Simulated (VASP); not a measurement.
# Gd (Im-3m) in VASP: single point with PBE

Aim: the single point of Gd with PBE.

Everything below comes from runs of VASP 6.6.1. Logs are shortened: lines on timing, memory, paths and dates and some standing lists are left out, and cuts for length are marked.

## 1. The cell of the first run

It takes space group Im-3m (No. 229, cubic). Conventional cell: a = 4.125 Å, b = 4.125 Å, c = 4.125 Å, α = 90.00°, β = 90.00°, γ = 90.00°. Gd (site symmetry m-3m) has 14 Gd at 3.57 to 4.13 Å within 4.7 Å.

This isn't the form of Gd at room conditions, which is hcp.

## 2. Single point, PBE, collinear spin, ferromagnetic start (35.10 Å³/atom)

Input file INCAR:

```
  ALGO = Normal
  EDIFF = 1E-7
  ENCUT = 520
  GGA = PE
  ISIF = 2
  ISMEAR = -1
  ISPIN = 2
  LASPH = T
  LCHARG = F
  LMAXMIX = 6
  LORBIT = 11
  LREAL = F
  LWAVE = F
  MAGMOM = 7
  NBANDS = 19
  NELM = 150
  PREC = Accurate
  SIGMA = 0.05
```

Input file KPOINTS:

```
k-points
0
Gamma
  13 13 13
```

Input file POSCAR:

```
Gd
1.0
   -2.0626457253      2.0626457253      2.0626457253
    2.0626457253     -2.0626457253      2.0626457253
    2.0626457253      2.0626457253     -2.0626457253
Gd
1
Direct
    0.0000000000      0.0000000000      0.0000000000
```

Potentials or basis: VASP PAW PBE potentials, release 64 (Gd).

On the command line:

```bash
$ cat potpaw_PBE.64/Gd/POTCAR > POTCAR
$ mpirun -np 1 vasp_std > vasp.out
```

OUTCAR:

```text
EDIFF = 1E-7
   ENCUT = 520
   GGA = PE
   ISIF = 2
   ISMEAR = -1
   ISPIN = 2
   LASPH = T
   LORBIT = 11
   LREAL = F
   NELM = 150
   PREC = Accurate

 ion  position               nearest neighbor table
   1  0.000  0.000  0.000-

  LATTYP: Found a body centered cubic cell.
 ALAT       =     4.1252914506

  Lattice vectors:

 A1 = (  -2.0626457253,   2.0626457253,   2.0626457253)
 A2 = (   2.0626457253,  -2.0626457253,   2.0626457253)
 A3 = (   2.0626457253,   2.0626457253,  -2.0626457253)

Analysis of symmetry for initial positions (statically):
=====================================================================
 Subroutine PRICEL returns:
 Original cell was already a primitive cell.

 Routine SETGRP: Setting up the symmetry group for a
 body centered cubic supercell.

 Subroutine GETGRP returns: Found 48 space group operations
 (whereof 48 operations were pure point group operations)
 out of a pool of 48 trial point group operations.

The static configuration has the point symmetry O_h .

Analysis of symmetry for dynamics (positions and initial velocities):
=====================================================================
 Subroutine PRICEL returns:
 Original cell was already a primitive cell.

 Routine SETGRP: Setting up the symmetry group for a
 body centered cubic supercell.

 Subroutine GETGRP returns: Found 48 space group operations
 (whereof 48 operations were pure point group operations)
 out of a pool of 48 trial point group operations.

The dynamic configuration has the point symmetry O_h .

Analysis of structural, dynamic, and magnetic symmetry:
=====================================================================
 Subroutine PRICEL returns:
 Original cell was already a primitive cell.

 Routine SETGRP: Setting up the symmetry group for a
 body centered cubic supercell.

 Subroutine GETGRP returns: Found 48 space group operations
 (whereof 48 operations were pure point group operations)
 out of a pool of 48 trial point group operations.

The overall configuration has the point symmetry O_h .

 Subroutine INISYM returns: Found 48 space group operations
 (whereof 48 operations are pure point group operations),
 and found     1 'primitive' translations

----------------------------------------------------------------------------------------

                                     Primitive cell

  volume of cell :      35.1022

[... 99 lines left out ...]
   EMIN   =  10.00;   EMAX   =-10.00  energy-range for DOS
   EFERMI =   0.00;   METHOD = LEGACY
   ISMEAR =    -1;   SIGMA  =   0.05  broadening in eV -4-tet -1-fermi 0-gaus
   EFERMI_NEDOS =   21; number of points for ismear=-14 and -15
   IALGO  =     38    algorithm
   IMIX   =      4    mixing-type and parameters
     AMIX     =   0.40;   BMIX     =  1.00
     AMIX_MAG =   1.60;   BMIX_MAG =  1.00
  volume/ion in A,a.u.               =      35.10       236.88
  Fermi-wavevector in a.u.,A,eV,Ry     =   1.310351  2.476205 23.361477  1.717020
  Thomas-Fermi vector in A             =   2.440887
   LORBIT       =     11    0 simple, 1 ext, 2 COOP (PROOUT), +10 PAW based schemes
   GGA     = PE    functional components
   LHFCALC =     F    Hartree Fock is set to
   AEXX    =    0.0000 exact exchange contribution
   IVDW    =     0    specifies the selected vdW correction
   LEPSILON=     F    determine dielectric tensor
   LRPA    =     F    only Hartree local field effects (RPA)
 spin polarized calculation
  energy-cutoff  :      520.00
  volume of cell :       35.10
 maximum number of plane-waves:       959
   NGX = 13   NGY = 13   NGZ = 13

 number of electron      17.9999997 magnetization       7.6625788

 Free energy of the ion-electron system (eV)
  ---------------------------------------------------
  ext. energy  EPLUGINS =         0.00000000
  ---------------------------------------------------
  free energy    TOTEN  =       -11.61131668 eV

  energy without entropy =      -11.59127848  energy(sigma->0) =      -11.60129758

 E-fermi :   2.7030     XC(G=0):  -9.7170

 val. band max:        2.6955602333   @ k =   0.2308   0.1538   0.0000
 cond. band min:       2.7064993716   @ k =  -0.4615   0.4615   0.1538
 fundamental gap:      0.0109391383
 Fermi energy:         2.7029960303

 spin component 1

 k-point     1 :       0.0000    0.0000    0.0000
  band No.  band energies     occupation
      1     -42.7074      1.00000
      2     -19.7794      1.00000
      3     -19.7794      1.00000
      4     -19.7794      1.00000
      5      -2.3038      1.00000
      6      -2.3038      1.00000
[... 517 lines left out ...]
     18      12.2986      0.00000
     19      12.5063      0.00000

 [... further k-points ...]

 spin component 2

 k-point     1 :       0.0000    0.0000    0.0000
  band No.  band energies     occupation
      1     -39.4557      1.00000
      2     -17.3730      1.00000
      3     -17.3730      1.00000
      4     -17.3730      1.00000
      5      -1.4055      1.00000
      6       2.9986      0.00270
[... 517 lines left out ...]
     18      13.5101      0.00000
     19      13.6363      0.00000

 [... further k-points ...]

------------------------ aborting loop because EDIFF is reached ----------------------------------------

  FORCE on cell =-STRESS in cart. coord.  units (eV):
  Direction    XX          YY          ZZ          XY          YZ          ZX
  --------------------------------------------------------------------------------------
  -------------------------------------------------------------------------------------
  Total       -0.3671799     -0.3671799     -0.3671799      0.0000000      0.0000000      0.0000000
  in kB      -16.7592860    -16.7592860    -16.7592860      0.0000000      0.0000000      0.0000000
  external PRESSURE =     -16.7592860 kB  Pullay stress =       0.0000000 kB

 VOLUME and BASIS-vectors are now :
 -----------------------------------------------------------------------------
  energy-cutoff  :      520.00
  volume of cell :       35.10
      direct lattice vectors                 reciprocal lattice vectors
    -2.062645725  2.062645725  2.062645725     0.000000000  0.242407115  0.242407115
     2.062645725 -2.062645725  2.062645725     0.242407115  0.000000000  0.242407115
     2.062645725  2.062645725 -2.062645725     0.242407115  0.242407115  0.000000000

 POSITION                                       TOTAL-FORCE (eV/Angst)
 -----------------------------------------------------------------------------------
      0.00000      0.00000      0.00000        -0.000000      0.000000     -0.000000
 -----------------------------------------------------------------------------------
    total drift:                                0.000000      0.000000      0.000000

  FREE ENERGIE OF THE ION-ELECTRON SYSTEM (eV)
  ---------------------------------------------------
  free  energy   TOTEN  =       -11.6113166782 eV

  energy  without entropy=      -11.5912784849  energy(sigma->0) =      -11.60129758

 total charge

# of ion       s       p       d       f       tot
--------------------------------------------------
    1        2.069   5.564   0.556   6.987  15.176

 magnetization (x)

# of ion       s       p       d       f       tot
--------------------------------------------------
    1        0.001  -0.057   0.240   6.818   7.002
```

OSZICAR:

```text
N       E                     dE             d eps       ncg     rms          rms(c)
DAV:   1     0.979928538041E+02    0.97993E+02   -0.64186E+03  8231   0.473E+03
DAV:   2     0.544409003006E+01   -0.92549E+02   -0.81965E+02  8134   0.322E+02
[... 27 lines left out ...]
DAV:  30    -0.116113195563E+02    0.52410E-06   -0.10802E-06  9791   0.175E-02    0.476E-01
DAV:  31    -0.116113183834E+02    0.11729E-05   -0.12651E-06  9504   0.239E-02    0.342E-01
DAV:  32    -0.116113176603E+02    0.72310E-06   -0.18087E-07  7626   0.740E-03    0.282E-01
DAV:  33    -0.116113173094E+02    0.35083E-06   -0.38114E-07  8586   0.832E-03    0.141E-01
DAV:  34    -0.116113167068E+02    0.60268E-06   -0.72558E-08  4826   0.452E-03    0.672E-02
DAV:  35    -0.116113166782E+02    0.28521E-07   -0.35343E-08  3787   0.381E-03
   1 F= -.11611317E+02 E0= -.11601298E+02  d E =-.200382E-01  mag=     7.6624
```

It took 6.6 min on 1 thread of Oxide Virtual Turin-like, shared host; peak memory 0.21 GiB.

What came out:

| Item | Value |
| --- | --- |
| Free energy | -11.6113 eV |
| Pressure | -1.7 GPa |
| Net moment | 7.66 μB per cell |
| Site moments | Gd +7.00 μB |
| Valence electrons inside the program's atomic spheres | Gd 15.18 |

Levels at points of the mesh, in eV from the Fermi level:
Spin up:
```tsv
k point	band 11	band 12	band 13	band 14	band 15	band 16
(0.00, 0.00, 0.00)	-4.90	-4.88	1.25	1.25	1.25	3.35
```
Spin down:
```csv
k point,band 3,band 4,band 5,band 6,band 7,band 8
"(0.00, 0.00, 0.00)",-20.08,-20.08,-4.11,0.30,0.30,0.30
```

Caveat: spin-orbit coupling is left out, which moves the levels of the heavy elements; semilocal functionals describe open f shells poorly, which spoils levels, moments and volumes. The state reached can hang on the start; a lower one may exist.
